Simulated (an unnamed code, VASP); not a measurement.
**BSe in VASP and in the unnamed code**

```
CELL_PARAMETERS angstrom
0.00000 2.49095 2.49095
2.49095 0.00000 2.49095
2.49095 2.49095 0.00000
ATOMIC_POSITIONS crystal
B 0.00000 0.00000 0.00000
Se 0.25000 0.25000 0.25000
```

Change from the starting cell: species swapped into the ZnS type (F-43m, No. 216).

Alike in both runs: functional PBE; k mesh 20 × 20 × 20; occupations gaussian, width 0.1 eV; no spin polarisation.

The unnamed code relaxed the structure, and its values are those at the end. VASP's run is a single point on that final structure, the one shown.

|  | VASP | unnamed code |
| --- | --- | --- |
| version | VASP 6.6.1 | unnamed code |
| potentials or method | VASP PAW PBE potentials, release 64 (B, Se) | scalar-relativistic, plane waves, PAW |
| plane-wave cutoff (eV) | 500 | 420 |
| valence electrons in the cell | 9 | 19 |

The unnamed code gave:

| Quantity | Value |
| --- | --- |
| gap on the k mesh at the Fermi level (eV) | none |
| pressure (GPa) | 0.0 |

Problem. What did VASP give for the same quantities?

Solution. gap on the k mesh at the Fermi level (eV): none; pressure (GPa): 0.2.

A gap of «none» marks a metal or a gap that the smearing closes. VASP's potentials hold 9 valence electrons a cell and the unnamed code's 19, so a difference there can come from the potentials and not from the codes.

Run times:

|  | VASP | unnamed code |
| --- | --- | --- |
| wall time | not given | 33 s |
| run on | 1 core | 1 thread |
| processor | Intel Xeon 8259CL | Arm Neoverse V2 |
| launch command | `mpirun -np 1 vasp_std > vasp.out` | `dft run input.yaml --threads 1 --pin off --max-ram 2560MiB --backend cpu --events-out ev --progress --plain --runs-dir out` |

Each time is that of a single run on a shared host, so it is rough. The unnamed code's time covers its whole relaxation, of 4 steps. The unnamed code was a development build.
